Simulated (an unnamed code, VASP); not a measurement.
## Zr in VASP and in the unnamed code

INCAR

```
  PREC = Accurate
  ENCUT = 520
  EDIFF = 1E-6
  ISMEAR = -1
  SIGMA = 0.1
  LREAL = False
  LASPH = True
  NELM = 80
  ALGO = Normal
  ISIF = 2
  LWAVE = False
  LCHARG = True
  LELF = True
  LVHAR = True
  NBANDS = 19
```

KPOINTS

```
Automatic mesh
0
Gamma
  9 9 5
```

The input POSCAR:

```
Zr
1.0
    3.1439658570      0.0000000000      0.0000000000
   -1.5719829285      2.7227543008      0.0000000000
    0.0000000000      0.0000000000      5.0894642375
Zr
2
Direct
    0.3333333333      0.6666666667      0.2500000000
    0.6666666667      0.3333333333      0.7500000000
```

Input for the unnamed code:

```yaml
crystal:
  lattice:
    - [3.143965857, 0.0, 0.0]
    - [-1.5719829285, 2.7227543008, 0.0]
    - [0.0, 0.0, 5.0894642375]
  atoms:
    - { symbol: Zr, position: [0.3333333333, 0.6666666667, 0.25] }
    - { symbol: Zr, position: [0.6666666667, 0.3333333333, 0.75] }
hamiltonian:
  xc: lda
  pseudopotentials:
    kind: paw
    paw:
      Zr: "pseudopotentials/Zr.paw"
basis:
  ecutwfc: 420
  fft_grid_basis: typed
kpoints:
  mp_grid: { grid: [9, 9, 5], shift: [0, 0, 0] }
magnetization:
  spin_polarized: false
scf:
  occupations: { method: fermi_dirac, width: 0.1 }
  lower_state_search: "off"
output:
  stress: true
```

Alike in both runs: task single point; functional LDA; k mesh 9 × 9 × 5; occupations fermi-dirac, width 0.1 eV; no spin polarisation.

|  | VASP | unnamed code |
| --- | --- | --- |
| version | VASP 6.6.1 | unnamed code |
| potentials or method | VASP PAW LDA potentials, release 64 (Zr_sv), cutoff 520 eV | plane waves (420 eV) with PAW, scalar-relativistic |
| valence electrons in the cell | 24 | 24 |

|  | VASP | unnamed code | unnamed code less VASP |
| --- | --- | --- | --- |
| pressure (GPa) | 0.1 | 0.0 | -0.10 |
| traceless stress, the component that is largest in VASP (GPa) | 0.16 | 0.12 | -0.040 |

LDA's correlation is that of Perdew and Zunger in VASP and of Perdew and Wang (1992) in the unnamed code.

Cost of the runs:

|  | VASP | unnamed code |
| --- | --- | --- |
| wall time | not given | 0.7 s |
| run on | 1 core | 2 threads |
| processor | AMD EPYC 7R13 (Zen 3) | Arm Neoverse V2 |
| launch command | `mpirun -np 1 vasp_std > vasp.out` | `dft run input.yaml --threads 2 --pin off --max-ram 5120MiB --backend cpu --events-out ev --progress --plain --runs-dir out` |

Each run was timed once on a host shared with other jobs, which can slow it. A time includes anything else that the run computed. The unnamed code was a development build. These times show the scale of the cost.
